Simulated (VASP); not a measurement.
# ZnS: single point with PBE0

ZnS:

```
Zn S
1.0
     3.80545    0.00000    0.00000
    -1.90273    3.29562    0.00000
     0.00000    0.00000    6.24399
Zn S
2 2
Direct
  0.33333 0.66667 0.00034
  0.66667 0.33333 0.50034
  0.33333 0.66667 0.37466
  0.66667 0.33333 0.87466
```

- Program: VASP 6.6.1
- Task: single point
- Functional: PBE0
- Potentials or basis: VASP PAW PBE potentials, release 64 (Zn, S)
- Cutoff: 520 eV
- k mesh: 6 × 6 × 4
- Occupations: gaussian, width 0.01 eV
- Spin: no spin polarisation

```json
{
  "Pressure": "1.4 GPa",
  "Band gap on the k mesh": "4.12 eV"
}
```

Stress tensor (GPa, compression positive):
```
1.40 0.00 0.00
0.00 1.40 0.00
0.00 0.00 1.27
```

Levels at points of the mesh, in eV from the valence-band top:
```tsv
k point	band 14	band 15	band 16	band 17	band 18	band 19	band 20	band 21	band 22	band 23
(0.00, 0.00, 0.00)	-0.97	-0.97	-0.08	0.00	0.00	4.12	5.04	8.32	8.32	8.59
(0.50, 0.00, 0.00)	-4.49	-3.55	-2.41	-1.83	-0.96	5.48	6.26	6.89	8.90	9.62
(0.00, 0.00, 0.50)	-3.16	-0.51	-0.51	-0.51	-0.51	5.54	5.54	8.79	8.79	8.79
(0.50, 0.00, 0.50)	-5.38	-1.76	-1.76	-1.74	-1.74	5.38	5.38	7.13	7.13	10.97
```

Wall time 41 min on 4 MPI ranks on AMD EPYC 9R45 96-Core Processor (Zen 5) (shared host), peak memory 0.23 GiB a rank.

Caveat: the PAW data sets were made with another functional, which shifts forces and pressure a little.
